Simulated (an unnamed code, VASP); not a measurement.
**One calculation of Zr18H2SO36, two programs**

```
Zr O S H
1.0
    10.79752    0.00000    0.00000
     5.39876    9.35093    0.00000
     0.00000    0.00000   19.90807
Zr O S H
18 36 1 2
Cartesian
  10.7975 2.0780 3.2347
  3.5992 2.0780 3.2347
  7.1984 2.0780 3.2347
  12.5971 5.1950 3.2347
  5.3988 5.1950 3.2347
  8.9979 5.1950 3.2347
  14.3967 8.3119 3.2347
  7.1983 8.3119 3.2347
  10.7975 8.3119 3.2347
  0.0019 -0.0088 6.0757
  3.5983 0.0000 6.0770
  7.1958 -0.0078 6.0753
  1.8057 3.1253 6.0766
  5.3938 3.1250 6.0760
  9.0013 3.0988 6.1292
  3.5988 6.2365 6.0690
  7.1942 6.2309 6.0774
  10.8005 6.2330 6.0770
  3.5987 4.1510 6.8738
  7.1255 4.1876 6.8645
  10.8669 4.1844 6.8642
  5.4030 7.2777 6.8742
  8.9983 7.2732 6.8688
  12.5922 7.2778 6.8740
  1.7962 1.0385 6.8763
  5.4025 1.0388 6.8765
  8.9990 0.9853 6.8627
  0.0000 0.0000 3.9694
  3.5992 0.0000 3.9694
  7.1984 0.0000 3.9694
  1.7996 3.1170 3.9694
  5.3988 3.1170 3.9694
  8.9979 3.1170 3.9694
  3.5992 6.2340 3.9694
  7.1983 6.2340 3.9694
  10.7975 6.2340 3.9694
  10.7843 2.0858 5.3527
  3.5991 2.0726 5.3323
  7.2120 2.0864 5.3534
  12.6133 5.2058 5.3232
  5.3815 5.2062 5.3224
  8.9978 5.1750 5.3591
  14.3965 8.2970 5.3262
  7.2004 8.3136 5.3320
  10.7956 8.3138 5.3318
  12.5971 7.2729 2.5000
  5.3988 7.2729 2.5000
  8.9979 7.2729 2.5000
  8.9979 1.0390 2.5000
  1.7996 1.0390 2.5000
  5.3988 1.0390 2.5000
  10.7975 4.1560 2.5000
  3.5992 4.1560 2.5000
  7.1983 4.1560 2.5000
  8.9774 3.3736 9.0374
  7.9934 2.4996 9.3543
  9.9418 2.4845 9.3776
```

Alike in both runs: task single point; functional RPBE; k mesh 1 × 1 × 1; occupations gaussian, width 0.03 eV; no spin polarisation.

```csv
,VASP,unnamed code
version,VASP 6.6.1,unnamed code
potentials or method,"VASP PAW PBE potentials, release 64 (Zr_sv, O, S, H)","scalar-relativistic, plane waves, PAW"
plane-wave cutoff (eV),520,420
valence electrons in the cell,440,440
```

VASP gave:

```
rms of the force components (eV/Å) : 0.210
```

Problem. Estimate the unnamed code's values.

Solution. rms of the force components (eV/Å): 0.206.

VASP's potentials were made for PBE, not for RPBE. Atom by atom the forces differ by 0.017 eV/Å (rms over components).

Cost of the runs:

- unnamed code: 4.8 s of wall time on 8 threads of an Intel Xeon Platinum 8375C (Ice Lake), started by `dft run input.yaml --threads 8 --pin off --max-ram 15360MiB --backend cpu --events-out ev --progress --plain --runs-dir out`.

Each run was timed once on a shared host, so it is rough. A run may also have computed things that aren't shown. The unnamed code was a development build.
